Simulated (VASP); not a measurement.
# Al3Cu (P1) in VASP: further runs

Runs on Al3Cu. Level: LDA. Tasks: single point.

Program: VASP 6.6.1. These are calculated values, not measurements. Logs are shortened: lines on timing, memory, paths and dates and some standing lists are left out, and cuts for length are marked.

### Step 1. The cell of the first run

The typed cell holds 4 atoms: a = 2.830 Å, b = 2.812 Å, c = 7.479 Å, α = 91.61°, β = 90.34°, γ = 90.70°.

### Step 2. Single point, LDA

File INCAR:

```
SYSTEM = Al3Cu
ALGO = Normal
EDIFF = 1E-7
ENCUT = 520
ISIF = 2
ISMEAR = -1
LASPH = .TRUE.
LCHARG = .FALSE.
LREAL = .FALSE.
LWAVE = .FALSE.
NBANDS = 18
NELM = 80
PREC = Accurate
SIGMA = 0.1
```

File KPOINTS:

```
k-points
0
G
  6 6 2
  0 0 0
```

File POSCAR:

```
Al3Cu
1.0
    2.8297700000     -0.0172600000     -0.0083500000
   -0.0172600000      2.8114300000     -0.0392100000
   -0.0225700000     -0.1060300000      7.4778700000
Al Cu
3 1
Direct
    0.9728900000      0.0030600000      0.4956600000
    0.4523863913      0.4812212603      0.2103583757
    0.4852600000      0.4662400000      0.7828800000
    0.9996200000      0.9721600000      0.9988500000
```

Potentials or basis: VASP PAW LDA potentials, release 64 (Al, Cu).

Command:

```
$ cat potpaw_LDA.64/Al/POTCAR potpaw_LDA.64/Cu/POTCAR > POTCAR
$ mpirun -np 1 vasp_std > vasp.out
```

OUTCAR:

```text
SYSTEM = Al3Cu
   EDIFF = 1E-7
   ENCUT = 520
   ISIF = 2
   ISMEAR = -1
   LASPH = .TRUE.
   LREAL = .FALSE.
   NELM = 80
   PREC = Accurate

 ion  position               nearest neighbor table
   1  0.973  0.003  0.496-   3 2.85   3 2.86   2 2.89   2 2.91   2 2.93   2 2.95   3 2.99   3 3.03

   2  0.452  0.481  0.210-   4 2.45   4 2.49   4 2.63   4 2.63   1 2.89   1 2.91   1 2.93   1 2.95
                             3 3.20
   3  0.485  0.466  0.783-   4 2.54   4 2.56   4 2.56   4 2.61   1 2.85   1 2.86   1 2.99   1 3.03
                             2 3.20
   4  1.000  0.972  0.999-   2 2.45   2 2.49   3 2.54   3 2.56   3 2.56   3 2.61   2 2.63   2 2.63

  LATTYP: Found a triclinic cell.
 ALAT       =     2.8117563864
 B/A-ratio  =     3.3724478873
 C/A-ratio  =     1.0064296361
 COS(alpha) =     0.0025937837
 COS(beta)  =     0.0121958110
 COS(gamma) =     0.6152037763

  Lattice vectors:

 A1 = (  -0.0172600000,   2.8114300000,  -0.0392100000)
 A2 = (  -0.0119500000,   5.7288900000,  -7.5562900000)
 A3 = (  -2.8297700000,   0.0172600000,   0.0083500000)

Analysis of symmetry for initial positions (statically):
=====================================================================
 Subroutine PRICEL returns:
 Original cell was already a primitive cell.

 Routine SETGRP: Setting up the symmetry group for a
 triclinic supercell.

 Subroutine GETGRP returns: Found  1 space group operations
 (whereof  1 operations were pure point group operations)
 out of a pool of  2 trial point group operations.

The static configuration has the point symmetry C_1 .

Analysis of symmetry for dynamics (positions and initial velocities):
=====================================================================
 Subroutine PRICEL returns:
 Original cell was already a primitive cell.

 Routine SETGRP: Setting up the symmetry group for a
 triclinic supercell.

 Subroutine GETGRP returns: Found  1 space group operations
 (whereof  1 operations were pure point group operations)
 out of a pool of  2 trial point group operations.

The dynamic configuration has the point symmetry C_1 .

 Subroutine INISYM returns: Found  1 space group operations
 (whereof  1 operations are pure point group operations),
 and found     1 'primitive' translations

----------------------------------------------------------------------------------------

[... 96 lines left out ...]
   EDIFF  = 0.1E-06   stopping-criterion for ELM
   LREAL  =      F    real-space projection
   EDIFFG = 0.1E-05   stopping-criterion for IOM
   NSW    =      0    number of steps for IOM
   IBRION =     -1    ionic relax: 0-MD 1-quasi-New 2-CG
   NFREE  =      0    steps in history (QN), initial steepest desc. (CG)
   ISIF   =      2    stress and relaxation
   ISYM   =      2    0-nonsym 1-usesym 2-fastsym
   POTIM  = 0.5000    time-step for ionic-motion
   TEBEG  =    0.0;   TEEND  =   0.0 temperature during run
   PSTRESS=    0.0 pullay stress
   NELECT =      20.0000    total number of electrons
   NUPDOWN=      -1.0000    fix difference up-down
   EMIN   =  10.00;   EMAX   =-10.00  energy-range for DOS
   EFERMI =   0.00;   METHOD = LEGACY
   ISMEAR =    -1;   SIGMA  =   0.10  broadening in eV -4-tet -1-fermi 0-gaus
   EFERMI_NEDOS =   21; number of points for ismear=-14 and -15
   IALGO  =     38    algorithm
   IMIX   =      4    mixing-type and parameters
     AMIX     =   0.40;   BMIX     =  1.00
     AMIX_MAG =   1.60;   BMIX_MAG =  1.00
  volume/ion in A,a.u.               =      14.87       100.34
  Fermi-wavevector in a.u.,A,eV,Ry     =   1.138417  2.151297 17.633067  1.295994
  Thomas-Fermi vector in A             =   2.275122
   LORBIT       =      0    0 simple, 1 ext, 2 COOP (PROOUT), +10 PAW based schemes
   GGA     = CA    functional components
   LHFCALC =     F    Hartree Fock is set to
   AEXX    =    0.0000 exact exchange contribution
   IVDW    =     0    specifies the selected vdW correction
   LEPSILON=     F    determine dielectric tensor
   LRPA    =     F    only Hartree local field effects (RPA)
 non-spin polarized calculation
  energy-cutoff  :      520.00
  volume of cell :       59.48
 maximum number of plane-waves:      1624
 NGX is ok and might be reduce to    24
   NGX = 11   NGY = 11   NGZ = 27

 number of electron      20.0000007 magnetization

 Free energy of the ion-electron system (eV)
  ---------------------------------------------------
  ext. energy  EPLUGINS =         0.00000000
  ---------------------------------------------------
  free energy    TOTEN  =       -17.66421770 eV

  energy without entropy =      -17.62896742  energy(sigma->0) =      -17.64659256

 E-fermi :   8.1831     XC(G=0): -10.9922

 val. band max:        8.1673127396   @ k =   0.1667   0.5000   0.5000
 cond. band min:       8.2305010008   @ k =   0.5000   0.5000   0.0000
 fundamental gap:      0.0631882612
 Fermi energy:         8.1830589991

 k-point     1 :       0.0000    0.0000    0.0000
  band No.  band energies     occupation
      1      -2.9704      2.00000
      2      -0.3960      2.00000
      3      -0.2644      2.00000
      4       3.3814      2.00000
      5       3.5691      2.00000
      6       4.1930      2.00000
[... 481 lines left out ...]
      5       3.6616      2.00000
      6       3.6825      2.00000
[... 10 lines left out ...]
     17      18.4868      0.00000
     18      18.9652      0.00000

 [... further k-points ...]

------------------------ aborting loop because EDIFF is reached ----------------------------------------

  FORCE on cell =-STRESS in cart. coord.  units (eV):
  Direction    XX          YY          ZZ          XY          YZ          ZX
  --------------------------------------------------------------------------------------
  -------------------------------------------------------------------------------------
  Total       -1.4747747     -1.2001696     -0.7737714      0.4071436      0.3265979      0.4126411
  in kB      -39.7270393    -32.3298089    -20.8436211     10.9675124      8.7977962     11.1156012
  external PRESSURE =     -30.9668231 kB  Pullay stress =       0.0000000 kB

 VOLUME and BASIS-vectors are now :
 -----------------------------------------------------------------------------
  energy-cutoff  :      520.00
  volume of cell :       59.48
      direct lattice vectors                 reciprocal lattice vectors
     2.829770000 -0.017260000 -0.008350000     0.353402177  0.002184924  0.001097633
    -0.017260000  2.811430000 -0.039210000     0.002184930  0.355774737  0.005051186
    -0.022570000 -0.106030000  7.477870000     0.000406075  0.001867935  0.133755631

 POSITION                                       TOTAL-FORCE (eV/Angst)
 -----------------------------------------------------------------------------------
      2.74182     -0.06074      3.69824        -0.032922     -0.049952      0.002561
      1.26710      1.32281      1.55039         0.357347      0.076885      0.436120
      1.34746      1.21942      5.83194         0.032678      0.004903     -0.263803
      2.78937      2.61000      7.42281        -0.357104     -0.031837     -0.174878
 -----------------------------------------------------------------------------------
    total drift:                               -0.000174      0.000182      0.000457

  FREE ENERGIE OF THE ION-ELECTRON SYSTEM (eV)
  ---------------------------------------------------
  free  energy   TOTEN  =       -17.6642176951 eV

  energy  without entropy=      -17.6289674227  energy(sigma->0) =      -17.64659256
```

It took 86 s on 1 thread of AMD EPYC 7R13, shared host; peak memory 0.15 GiB.

Results:

```
Free energy            : -17.6642 eV
Pressure               : -3.1 GPa
Largest force          : 0.569 eV/Å
Band gap on the k mesh : zero (band 10 reaches 12.72 eV, above the bottom of band 11 at 5.92 eV)
```

Forces on the atoms (eV/Å):
```
Al  -0.033 -0.050  0.003
Al   0.357  0.077  0.436
Al   0.033  0.005 -0.264
Cu  -0.357 -0.032 -0.175
```

Levels at points of the mesh, in eV from the Fermi level:
| k point | band 7 | band 8 | band 9 | band 10 | band 11 | band 12 | band 13 | band 14 |
| --- | --- | --- | --- | --- | --- | --- | --- | --- |
| (0.00, 0.00, 0.00) | -3.96 | -3.61 | -1.41 | 0.76 | 5.96 | 6.23 | 6.33 | 7.76 |
| (0.50, 0.00, 0.00) | -4.06 | -3.87 | -3.83 | -2.39 | -2.26 | 2.84 | 4.00 | 4.07 |
| (0.00, 0.50, 0.00) | -3.96 | -3.87 | -3.80 | -2.42 | -2.10 | 2.80 | 4.03 | 4.20 |
| (0.50, 0.50, 0.00) | -2.56 | -0.70 | -0.45 | -0.09 | 0.05 | 0.49 | 0.57 | 0.84 |
| (0.00, 0.00, 0.50) | -3.96 | -3.61 | -3.54 | 4.54 | 5.97 | 6.29 | 6.51 | 6.75 |
| (0.50, 0.00, 0.50) | -4.07 | -3.87 | -2.90 | -1.01 | -0.96 | 0.07 | 0.81 | 8.78 |
| (0.00, 0.50, 0.50) | -4.09 | -3.88 | -2.87 | -1.23 | -0.63 | 0.07 | 0.96 | 8.56 |
| (0.50, 0.50, 0.50) | -2.03 | -1.66 | -1.49 | -0.69 | -0.43 | 0.36 | 1.18 | 3.21 |

Caveat: the k points lie up to 0.42 Å⁻¹ apart.

### Step 3. Single point, LDA

File INCAR:

```
SYSTEM = Al3Cu
PREC     = Accurate       ! precision mode
ENCUT    = 520            ! plane-wave cutoff, eV
EDIFF    = 1E-6           ! SCF threshold, eV
ISMEAR   = -1             ! smearing method
SIGMA    = 0.1            ! smearing width, eV
LREAL    = .FALSE.        ! projectors in reciprocal space
LASPH    = .TRUE.         ! aspherical terms in the spheres
NELM     = 60             ! most SCF steps
ALGO     = Normal         ! electronic algorithm
ISIF     = 2              ! what is computed and relaxed
LWAVE    = .FALSE.        ! write WAVECAR
LCHARG   = .FALSE.        ! write CHGCAR
NBANDS   = 18             ! bands
```

File KPOINTS:

```
regular mesh
0
G
  6 6 2
  0 0 0
```

Changes to POSCAR since step 2:

```diff
@@ -9,3 +9,3 @@
     0.9728900000      0.0030600000      0.4956600000
-    0.4523863913      0.4812212603      0.2103583757
+    0.4481455652      0.4811950411      0.2103535028
     0.4852600000      0.4662400000      0.7828800000
```

Potentials or basis: VASP PAW LDA potentials, release 64 (Al, Cu).

Command:

```
$ cat potpaw_LDA.64/Al/POTCAR potpaw_LDA.64/Cu/POTCAR > POTCAR
$ mpirun -np 1 vasp_std > vasp.out
```

Run time: 75 s. Hardware: 1 thread of AMD EPYC 7R13, shared host; peak memory 0.15 GiB.

The run converged. Its results:

- Free energy: -17.6597 eV
- Pressure: -3.0 GPa
- Largest force: 0.600 eV/Å
- Band gap on the k mesh: zero (band 10 reaches 12.72 eV, above the bottom of band 11 at 5.92 eV)

Forces in eV/Å, atoms in the order of the input:
```
Al  -0.038 -0.050  0.004
Al   0.391  0.080  0.448
Al   0.031  0.005 -0.264
Cu  -0.383 -0.034 -0.188
```

Stress tensor (GPa, compression positive):
```
-3.90  1.10  1.20
 1.10 -3.14  0.89
 1.20  0.89 -1.97
```

Levels at points of the mesh, in eV from the Fermi level:
```tsv
k point	band 8	band 9	band 10	band 11	band 12	band 13
(0.00, 0.00, 0.00)	-3.61	-1.40	0.76	5.96	6.23	6.33
(0.50, 0.00, 0.00)	-3.87	-3.83	-2.39	-2.26	2.84	4.00
(0.00, 0.50, 0.00)	-3.87	-3.80	-2.42	-2.10	2.80	4.03
(0.50, 0.50, 0.00)	-0.70	-0.45	-0.10	0.05	0.49	0.57
(0.00, 0.00, 0.50)	-3.61	-3.55	4.54	5.97	6.29	6.52
(0.50, 0.00, 0.50)	-3.87	-2.90	-1.00	-0.97	0.06	0.81
(0.00, 0.50, 0.50)	-3.88	-2.87	-1.23	-0.63	0.07	0.96
(0.50, 0.50, 0.50)	-1.66	-1.49	-0.69	-0.43	0.36	1.18
```

Caveat: the k points lie up to 0.42 Å⁻¹ apart.

### Step 4. Single point, LDA

This run uses another cell than the first one, of 14.94 Å³/atom, 1.005 times its volume.

File INCAR:

```
SYSTEM = Al3Cu
PREC     = Accurate       ! precision mode
ENCUT    = 520            ! plane-wave cutoff, eV
EDIFF    = 1E-6           ! SCF threshold, eV
ISMEAR   = -1             ! smearing method
SIGMA    = 0.1            ! smearing width, eV
LREAL    = .False.        ! projectors in reciprocal space
LASPH    = .True.         ! aspherical terms in the spheres
NELM     = 60             ! most SCF steps
ALGO     = Normal         ! electronic algorithm
ISIF     = 2              ! what is computed and relaxed
LWAVE    = .False.        ! write WAVECAR
LCHARG   = .False.        ! write CHGCAR
NBANDS   = 18             ! bands
```

File KPOINTS:

```
regular mesh
0
Gamma
  6 6 2
  0 0 0
```

File POSCAR:

```
Al3Cu
1.0
    2.8344784446     -0.0172887189     -0.0083638935
   -0.0172887189      2.8161079288     -0.0392752414
   -0.0226075541     -0.1062064230      7.4903124023
Al Cu
3 1
Direct
    0.9728900000      0.0030600000      0.4956600000
    0.4538000000      0.4812300000      0.2103600000
    0.4852600000      0.4662400000      0.7828800000
    0.9996200000      0.9721600000      0.9988500000
```

Command:

```
$ cat potpaw_LDA.64/Al/POTCAR potpaw_LDA.64/Cu/POTCAR > POTCAR
$ mpirun -np 1 vasp_std > vasp.out
```

Wall time 64 s (1 thread of AMD EPYC 7R13, shared host); peak memory 0.15 GiB.

It converged, with:

* Free energy: -17.6594 eV
* Pressure: -3.6 GPa
* Largest force: 0.540 eV/Å
* Band gap on the k mesh: zero (band 10 reaches 12.65 eV, above the bottom of band 11 at 5.87 eV)

Forces on the atoms (eV/Å):
```
Al  -0.031 -0.047  0.002
Al   0.339  0.075  0.413
Al   0.033  0.004 -0.248
Cu  -0.341 -0.031 -0.168
```

Stress tensor (GPa, compression positive):
```
-4.47  1.08  1.06
 1.08 -3.76  0.85
 1.06  0.85 -2.61
```

Levels at points of the mesh, in eV from the Fermi level:
```tsv
k point	band 6	band 7	band 8	band 9	band 10	band 11	band 12	band 13	band 14	band 15
(0.00, 0.00, 0.00)	-3.97	-3.94	-3.60	-1.40	0.75	5.94	6.21	6.32	7.75	8.42
(0.50, 0.00, 0.00)	-4.05	-4.05	-3.85	-3.81	-2.39	-2.25	2.83	3.98	4.06	5.26
(0.00, 0.50, 0.00)	-4.09	-3.95	-3.85	-3.79	-2.41	-2.10	2.79	4.01	4.18	5.41
(0.50, 0.50, 0.00)	-2.73	-2.55	-0.71	-0.45	-0.08	0.05	0.49	0.57	0.84	1.75
(0.00, 0.00, 0.50)	-3.97	-3.94	-3.60	-3.53	4.52	5.96	6.29	6.49	6.72	6.74
(0.50, 0.00, 0.50)	-4.48	-4.05	-3.85	-2.89	-1.01	-0.96	0.07	0.80	8.75	8.80
(0.00, 0.50, 0.50)	-4.45	-4.07	-3.86	-2.86	-1.23	-0.63	0.07	0.95	8.55	8.73
(0.50, 0.50, 0.50)	-2.21	-2.02	-1.65	-1.48	-0.70	-0.43	0.36	1.16	3.21	3.34
```

Caveat: the k points lie up to 0.42 Å⁻¹ apart.
